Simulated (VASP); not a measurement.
## GaSb: single point with PBEsol

GaSb:

```
Ga Sb
1.0
     0.01910    3.06735    3.04826
     3.06735    0.01910    3.04826
     3.08645    3.08645    0.00000
Ga Sb
1 1
Direct
  0.00092 0.00092 0.99908
  0.24908 0.24908 0.25092
```

This cell differs from its parent crystal: strained cell.

```
Program             : VASP 6.6.1
Task                : single point
Functional          : PBEsol
Potentials or basis : VASP PAW PBE potentials, release 64 (Ga_d, Sb)
Cutoff              : 500 eV
k mesh              : 10 × 10 × 10
Occupations         : gaussian, width 0.1 eV
Spin                : no spin polarisation
```

```yaml
Pressure: -0.2 GPa
Band_gap_on_the_k_mesh: zero (filled and empty bands touch)
```

Stress tensor (GPa, compression positive):
```
-0.26 -0.48  0.00
-0.48 -0.26  0.00
 0.00  0.00  0.01
```

Levels at points of the mesh, in eV from the Fermi level:
```tsv
k point	band 7	band 8	band 9	band 10	band 11	band 12
(0.00, 0.00, 0.00)	-0.11	-0.09	-0.02	-0.02	2.66	2.70
(0.50, 0.00, 0.00)	-6.43	-1.28	-1.20	0.23	3.61	3.67
(0.50, 0.50, 0.00)	-6.86	-2.72	-2.59	0.74	1.11	8.57
(0.00, 0.00, 0.50)	-6.45	-1.18	-1.17	0.35	3.69	3.69
(0.50, 0.00, 0.50)	-6.89	-2.62	-2.62	0.80	1.12	8.58
```

Run time: 2.4 min on 1 thread of Intel Xeon 8259CL, with other jobs on the host, peak memory 0.29 GiB.

Caveat: the cell differs from its parent crystal (strained cell); semilocal functionals underestimate gaps, and a narrow one can read as zero; the PAW data sets were made with another functional, which shifts forces and pressure a little; spin-orbit coupling is left out, which moves the levels of the heavy elements.
